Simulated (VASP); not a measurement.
# CoSi2 (w_r1.pb) in VASP: single point with PBE

Aim: the single point of CoSi2 (w_r1.pb) with PBE.

All numbers are computed with VASP 6.6.1; they aren't measurements. Logs are shortened: lines on timing, memory, paths and dates and some standing lists are left out, and cuts for length are marked.

## 1. The cell of the first run

The cell holds a slab with vacuum, 6 atoms: a = 3.617 Å, b = 3.617 Å, c = 26.352 Å, α = 90.00°, β = 90.00°, γ = 120.00°.

## 2. Single point, PBE

Contents of INCAR:

```
SYSTEM = CoSi2
ALGO = Normal
DIPOL = 0.5 0.5 0.733
EDIFF = 1E-6
ENCUT = 520
GGA = PE
GGA_COMPAT = .FALSE.
IDIPOL = 3
ISIF = 2
ISMEAR = 1
LASPH = .TRUE.
LCHARG = .TRUE.
LDIPOL = .TRUE.
LELF = .TRUE.
LREAL = .FALSE.
LVACPOTAV = .TRUE.
LVHAR = .TRUE.
LWAVE = .FALSE.
NBANDS = 26
NELM = 120
NELMDL = -8
PREC = Accurate
SIGMA = 0.1
```

Contents of KPOINTS:

```
k-points
0
G
  12 12 1
  0 0 0
```

Contents of POSCAR:

```
CoSi2
1.0
    3.6174699773      0.0000000000      0.0000000000
   -1.8087349886      3.1328208978      0.0000000000
    0.0000000000      0.0000000000     26.3524331396
Si Co
4 2
Direct
    0.0000000000      1.0000000000      0.6417935613
    0.3333333333      0.6666666667      0.7049032771
    0.6666666667      0.3333333333      0.7606246660
    0.0000000000      1.0000000000      0.8237455119
    0.6666666667      0.3333333333      0.6711077689
    0.3333333333      0.6666666667      0.7944365664
```

Potentials or basis: VASP PAW PBE potentials, release 64 (Si, Co).

The run is started by

```bash
$ cat potpaw_PBE.64/Si/POTCAR potpaw_PBE.64/Co/POTCAR > POTCAR
$ mpirun -np 1 vasp_std > vasp.out
```

OUTCAR:

```text
SYSTEM = CoSi2
   EDIFF = 1E-6
   ENCUT = 520
   GGA = PE
   ISIF = 2
   ISMEAR = 1
   LASPH = .TRUE.
   LREAL = .FALSE.
   NELM = 120
   NELMDL = -8
   PREC = Accurate

 ion  position               nearest neighbor table
   1  0.000  0.000  0.642-   5 2.23   5 2.23   5 2.23   2 2.67   2 2.67   2 2.67
   2  0.333  0.667  0.705-   5 2.27   5 2.27   5 2.27   6 2.36   3 2.55   3 2.55   3 2.55   1 2.67
                             1 2.67   1 2.67
   3  0.667  0.333  0.761-   6 2.27   6 2.27   6 2.27   5 2.36   2 2.55   2 2.55   2 2.55   4 2.67
                             4 2.67   4 2.67
   4  0.000  0.000  0.824-   6 2.23   6 2.23   6 2.23   3 2.67   3 2.67   3 2.67
   5  0.667  0.333  0.671-   1 2.23   1 2.23   1 2.23   2 2.27   2 2.27   2 2.27   3 2.36
   6  0.333  0.667  0.794-   4 2.23   4 2.23   4 2.23   3 2.27   3 2.27   3 2.27   2 2.36

  LATTYP: Found a hexagonal cell.
 ALAT       =     3.6174699773
 C/A-ratio  =     7.2847689974

  Lattice vectors:

 A1 = (   3.6174699773,   0.0000000000,   0.0000000000)
 A2 = (  -1.8087349886,   3.1328208978,   0.0000000000)
 A3 = (   0.0000000000,   0.0000000000,  26.3524331396)

Analysis of symmetry for initial positions (statically):
=====================================================================
 Subroutine PRICEL returns:
 Original cell was already a primitive cell.

 Routine SETGRP: Setting up the symmetry group for a
 hexagonal supercell.

 Subroutine GETGRP returns: Found  6 space group operations
 (whereof  6 operations were pure point group operations)
 out of a pool of 24 trial point group operations.

The static configuration has the point symmetry C_3v.

Analysis of symmetry for dynamics (positions and initial velocities):
=====================================================================
 Subroutine PRICEL returns:
 Original cell was already a primitive cell.

 Routine SETGRP: Setting up the symmetry group for a
 hexagonal supercell.

 Subroutine GETGRP returns: Found  6 space group operations
 (whereof  6 operations were pure point group operations)
 out of a pool of 24 trial point group operations.

The dynamic configuration has the point symmetry C_3v.

 Subroutine INISYM returns: Found  6 space group operations
 (whereof  6 operations are pure point group operations),
 and found     1 'primitive' translations

----------------------------------------------------------------------------------------

                                     Primitive cell

  volume of cell :     298.6491

  direct lattice vectors                    reciprocal lattice vectors
     3.617469977  0.000000000  0.000000000     0.276436296  0.159600570  0.000000000
    -1.808734989  3.132820898  0.000000000     0.000000000  0.319201139  0.000000000
     0.000000000  0.000000000 26.352433140     0.000000000  0.000000000  0.037947160

  length of vectors
     3.617469977  3.617469977 26.352433140     0.319201139  0.319201139  0.037947160

  position of ions in fractional coordinates (direct lattice)
     0.000000000  0.000000000  0.641793561
     0.333333333  0.666666667  0.704903277
     0.666666667  0.333333333  0.760624666
     0.000000000  0.000000000  0.823745512
     0.666666667  0.333333333  0.671107769
     0.333333333  0.666666667  0.794436566

  ion indices of the primitive-cell ions
   primitive index   ion index
                 1           1
                 2           2
                 3           3
                 4           4
                 5           5
                 6           6

----------------------------------------------------------------------------------------

 KPOINTS: k-points

Automatic generation of k-mesh.
 Grid dimensions read from file:
 generate k-points for:   12   12    1

 Generating k-lattice:

  Cartesian coordinates                     Fractional coordinates (reciprocal lattice)
     0.023036358  0.013300047  0.000000000     0.083333333  0.000000000  0.000000000
     0.000000000  0.026600095  0.000000000     0.000000000  0.083333333  0.000000000
     0.000000000  0.000000000  0.037947160     0.000000000  0.000000000  1.000000000

  Length of vectors
     0.026600095  0.026600095  0.037947160

  Shift w.r.t. Gamma in fractional coordinates (k-lattice)
     0.000000000  0.000000000  0.000000000

 Subroutine IBZKPT returns following result:
 ===========================================

 Found     19 irreducible k-points:

 Following reciprocal coordinates:
            Coordinates               Weight
  0.000000  0.000000  0.000000      1.000000
  0.083333  0.000000  0.000000      6.000000
  0.166667 -0.000000  0.000000      6.000000
  0.250000  0.000000  0.000000      6.000000
  0.333333  0.000000  0.000000      6.000000
  0.416667  0.000000  0.000000      6.000000
[... 11 lines left out ...]
  0.333333  0.250000  0.000000     12.000000
  0.333333  0.333333  0.000000      2.000000
   k-points           NKPTS =     19   k-points in BZ     NKDIM =     19   number of bands    NBANDS=     26
   number of dos      NEDOS =    301   number of ions     NIONS =      6
   total plane-waves  NPLWV = 153664
   dimension x,y,z NGX =    28 NGY =   28 NGZ =  196
   dimension x,y,z NGXF=    56 NGYF=   56 NGZF=  392
   ions per type =               4   2
   NGX,Y,Z   is equivalent  to a cutoff of  12.87, 12.87, 12.36 a.u.
   NGXF,Y,Z  is equivalent  to a cutoff of  25.74, 25.74, 24.73 a.u.
 SYSTEM =  CoSi2
   PREC   = accura    normal or accurate (medium, high low for compatibility)
   ISTART =      0    job   : 0-new  1-cont  2-samecut
   ICHARG =      2    charge: 1-file 2-atom 10-const
   ISPIN  =      1    spin polarized calculation?
   LNONCOLLINEAR =      F non collinear calculations
   LSORBIT =      F    spin-orbit coupling
   LASPH  =      T    aspherical Exc in radial PAW
   ENCUT  =  520.0 eV  38.22 Ry    6.18 a.u.   6.73  6.73 49.00*2*pi/ulx,y,z
   NELM   =    120;   NELMIN=  2; NELMDL= -8     # of ELM steps
   EDIFF  = 0.1E-05   stopping-criterion for ELM
   LREAL  =      F    real-space projection
   EDIFFG = 0.1E-04   stopping-criterion for IOM
   NSW    =      0    number of steps for IOM
   IBRION =     -1    ionic relax: 0-MD 1-quasi-New 2-CG
   NFREE  =      0    steps in history (QN), initial steepest desc. (CG)
   ISIF   =      2    stress and relaxation
   ISYM   =      2    0-nonsym 1-usesym 2-fastsym
   POTIM  = 0.5000    time-step for ionic-motion
   TEBEG  =    0.0;   TEEND  =   0.0 temperature during run
   PSTRESS=    0.0 pullay stress
   NELECT =      34.0000    total number of electrons
   NUPDOWN=      -1.0000    fix difference up-down
   EMIN   =  10.00;   EMAX   =-10.00  energy-range for DOS
   EFERMI =   0.00;   METHOD = LEGACY
   ISMEAR =     1;   SIGMA  =   0.10  broadening in eV -4-tet -1-fermi 0-gaus
   EFERMI_NEDOS =   21; number of points for ismear=-14 and -15
   IALGO  =     38    algorithm
   IMIX   =      4    mixing-type and parameters
     AMIX     =   0.40;   BMIX     =  1.00
     AMIX_MAG =   1.60;   BMIX_MAG =  1.00
  volume/ion in A,a.u.               =      49.77       335.90
  Fermi-wavevector in a.u.,A,eV,Ry     =   0.793440  1.499384  8.565506  0.629547
  Thomas-Fermi vector in A             =   1.899376
   LORBIT       =      0    0 simple, 1 ext, 2 COOP (PROOUT), +10 PAW based schemes
   GGA     = PE    functional components
   LHFCALC =     F    Hartree Fock is set to
   AEXX    =    0.0000 exact exchange contribution
   IVDW    =     0    specifies the selected vdW correction
   LEPSILON=     F    determine dielectric tensor
   LRPA    =     F    only Hartree local field effects (RPA)
 non-spin polarized calculation
 Methfessel and Paxton  Order N= 1 SIGMA  =   0.10
  energy-cutoff  :      520.00
  volume of cell :      298.65
 maximum number of plane-waves:      8089
 NGX is ok and might be reduce to    28
   NGX = 13   NGY = 13   NGZ = 97

 dipolmoment           0.000000      0.000000     -0.000716 electrons x Angstroem

 number of electron      34.0000006 magnetization

 dipolmoment           0.000000      0.000000      0.000042 electrons x Angstroem

 Free energy of the ion-electron system (eV)
  ---------------------------------------------------
  ext. energy  EPLUGINS =         0.00000000
  ---------------------------------------------------
  free energy    TOTEN  =       -36.25092239 eV

  energy without entropy =      -36.24713167  energy(sigma->0) =      -36.24965882

 E-fermi :  -1.0338     XC(G=0):  -3.6674

 val. band max:       -1.0826196297   @ k =   0.3333   0.0833   0.0000
 cond. band min:      -1.0280975416   @ k =   0.1667  -0.0000   0.0000
 fundamental gap:      0.0545220881
 Fermi energy:        -1.0337571365

 k-point     1 :       0.0000    0.0000    0.0000
  band No.  band energies     occupation
      1     -13.8457      2.00000
      2     -11.7332      2.00000
      3      -8.7336      2.00000
      4      -5.0098      2.00000
      5      -4.8008      2.00000
      6      -4.8008      2.00000
[... 18 lines left out ...]
     25       3.6053      0.00000
     26       3.7323      0.00000

 k-point     2 :       0.0833    0.0000    0.0000
  band No.  band energies     occupation
      1     -13.7441      2.00000
      2     -11.6301      2.00000
      3      -8.6660      2.00000
      4      -5.3193      2.00000
      5      -4.7858      2.00000
      6      -4.6999      2.00000
[... 18 lines left out ...]
     25       4.0583      0.00000
     26       4.0901      0.00000

 k-point     3 :       0.1667   -0.0000    0.0000
  band No.  band energies     occupation
      1     -13.4411      2.00000
      2     -11.3243      2.00000
      3      -8.4759      2.00000
      4      -5.8910      2.00000
      5      -5.0407      2.00000
      6      -4.7384      2.00000
[... 18 lines left out ...]
     25       4.1311      0.00000
     26       4.4230      0.00000

 k-point     4 :       0.2500    0.0000    0.0000
  band No.  band energies     occupation
      1     -12.9431      2.00000
      2     -10.8277      2.00000
      3      -8.2266      2.00000
      4      -6.6839      2.00000
      5      -5.5499      2.00000
      6      -4.6730      2.00000
[... 18 lines left out ...]
     25       4.4445      0.00000
     26       4.5209      0.00000

 k-point     5 :       0.3333    0.0000    0.0000
  band No.  band energies     occupation
      1     -12.2630      2.00000
      2     -10.1685      2.00000
      3      -8.2944      2.00000
      4      -7.3532      2.00000
      5      -6.1420      2.00000
      6      -4.7687      2.00000
[... 18 lines left out ...]
     25       4.6529      0.00000
     26       4.8186      0.00000

 k-point     6 :       0.4167    0.0000    0.0000
  band No.  band energies     occupation
      1     -11.4307      2.00000
      2      -9.5246      2.00000
      3      -9.0537      2.00000
      4      -7.5763      2.00000
      5      -6.5525      2.00000
      6      -5.1426      2.00000
[... 282 lines left out ...]
 k-point    16 :       0.4167    0.1667    0.0000
  band No.  band energies     occupation
      1     -10.4407      2.00000
      2      -9.8489      2.00000
      3      -8.5337      2.00000
      4      -8.0635      2.00000
      5      -6.5924      2.00000
      6      -5.4776      2.00000
[... 18 lines left out ...]
     25       4.5998      0.00000
     26       5.9400      0.00000

 k-point    17 :       0.2500    0.2500    0.0000
  band No.  band energies     occupation
      1     -11.2368      2.00000
      2      -9.2931      2.00000
      3      -8.2476      2.00000
      4      -8.2451      2.00000
      5      -6.0431      2.00000
      6      -5.9621      2.00000
[... 18 lines left out ...]
     25       5.3201      0.00000
     26       5.3418      0.00000

 k-point    18 :       0.3333    0.2500    0.0000
  band No.  band energies     occupation
      1     -10.3914      2.00000
      2      -9.3551      2.00000
      3      -8.5364      2.00000
      4      -8.3352      2.00000
      5      -6.4088      2.00000
      6      -5.7633      2.00000
[... 18 lines left out ...]
     25       5.1416      0.00000
     26       5.9495      0.00000

 k-point    19 :       0.3333    0.3333    0.0000
  band No.  band energies     occupation
      1      -9.6576      2.00000
      2      -9.6573      2.00000
      3      -8.8897      2.00000
      4      -8.2207      2.00000
      5      -6.1170      2.00000
      6      -6.1169      2.00000
[... 18 lines left out ...]
     25       5.1951      0.00000
     26       6.6917      0.00000

------------------------ aborting loop because EDIFF is reached ----------------------------------------

  FORCE on cell =-STRESS in cart. coord.  units (eV):
  Direction    XX          YY          ZZ          XY          YZ          ZX
  --------------------------------------------------------------------------------------
  -------------------------------------------------------------------------------------
  Total        5.2387949      5.2387949     -0.0630411      0.0000000      0.0000000     -0.0000000
  in kB       28.1048168     28.1048168     -0.3381997      0.0000000      0.0000000     -0.0000000
  external PRESSURE =      18.6238113 kB  Pullay stress =       0.0000000 kB

 VOLUME and BASIS-vectors are now :
 -----------------------------------------------------------------------------
  energy-cutoff  :      520.00
  volume of cell :      298.65
      direct lattice vectors                 reciprocal lattice vectors
     3.617469977  0.000000000  0.000000000     0.276436296  0.159600570  0.000000000
    -1.808734989  3.132820898  0.000000000     0.000000000  0.319201139  0.000000000
     0.000000000  0.000000000 26.352433140     0.000000000  0.000000000  0.037947160

 POSITION                                       TOTAL-FORCE (eV/Angst)
 -----------------------------------------------------------------------------------
      0.00000      0.00000     16.91282        -0.000000      0.000000      0.007277
     -0.00000      2.08855     18.57592        -0.000000      0.000000      0.015064
      1.80873      1.04427     20.04431        -0.000000      0.000000     -0.011855
      0.00000      0.00000     21.70770         0.000000     -0.000000     -0.006739
      1.80873      1.04427     17.68532         0.000000      0.000000     -0.002016
     -0.00000      2.08855     20.93534         0.000000     -0.000000     -0.001731
 -----------------------------------------------------------------------------------
    total drift:                                0.000000     -0.000000      0.000244

  FREE ENERGIE OF THE ION-ELECTRON SYSTEM (eV)
  ---------------------------------------------------
  free  energy   TOTEN  =       -36.2509223919 eV

  energy  without entropy=      -36.2471316702  energy(sigma->0) =      -36.24965882

 vacuum level on the upper side and lower side of the slab         3.784         3.783
```

It took 11 min on 1 thread of AMD EPYC 7R13, shared host; peak memory 0.4 GiB.

Results:

```
Free energy            : -36.2509 eV
Largest force          : 0.015 eV/Å
Band gap on the k mesh : zero (band 17 reaches 0.85 eV, above the bottom of band 18 at -1.54 eV)
```

Forces in eV/Å, atoms in the order of the input:
```
Si   0.000  0.000  0.007
Si   0.000  0.000  0.015
Si   0.000  0.000 -0.012
Si   0.000  0.000 -0.007
Co   0.000  0.000 -0.002
Co   0.000  0.000 -0.002
```

Levels at points of the mesh, in eV from the Fermi level:
| k point | band 15 | band 16 | band 17 | band 18 | band 19 | band 20 | band 21 | band 22 |
| --- | --- | --- | --- | --- | --- | --- | --- | --- |
| (0.00, 0.00, 0.00) | 1.30 | 1.30 | 1.88 | 3.06 | 3.54 | 3.54 | 4.07 | 4.14 |
| (0.50, 0.00, 0.00) | -1.28 | -1.19 | -0.62 | -0.51 | 1.06 | 1.63 | 2.35 | 3.97 |
